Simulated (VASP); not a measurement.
CaS, 2 atoms in the cell. Symmetry: Fm-3m, No. 225, cubic system. Conventional cell: a = 5.712 Å, b = 5.712 Å, c = 5.712 Å, α = 90.00°, β = 90.00°, γ = 90.00°. Within 3.8 Å of Ca (site symmetry m-3m) lie 6 S at 2.86 Å. S (site symmetry m-3m) has 6 Ca at 2.86 Å within 3.8 Å. 

* Program: VASP 6.6.1
* Task: single point
* Functional: HSE06
* Potentials or basis: VASP PAW PBE potentials, release 64 (Ca_sv, S)
* Cutoff: 400 eV
* k mesh: 6 × 6 × 6
* Occupations: gaussian, width 0.01 eV
* Spin: no spin polarisation
* Dipole correction: no
* Grid for exact exchange (PRECFOCK): Normal
* Further INCAR settings: ALGO = Normal; EDIFF = 1e-06; NBANDS = 15
* Share of exact exchange: 0.25
* Screening parameter: 0.2079 1/Å

Potentials or basis: VASP PAW PBE potentials, release 64 (Ca_sv, S).

Command:

```console
$ cat potpaw_PBE.64/Ca_sv/POTCAR potpaw_PBE.64/S/POTCAR > POTCAR
$ cp INCAR.step1 INCAR
$ mpirun -np 1 vasp_std > vasp.out
$ cp INCAR.step2 INCAR
$ mpirun -np 1 vasp_std > vasp.out
```

Hardware: 1 thread of Intel(R) Xeon(R) Platinum 8175M CPU @ 2.50GHz (Skylake/Cascade Lake), on a shared host.

**Question.** How long does it take, and how much memory?

**Answer.** Wall time 24 min on 1 thread of Intel(R) Xeon(R) Platinum 8175M CPU @ 2.50GHz (Skylake/Cascade Lake), on a shared host, peak memory 0.27 GiB. Counts: k points 16.
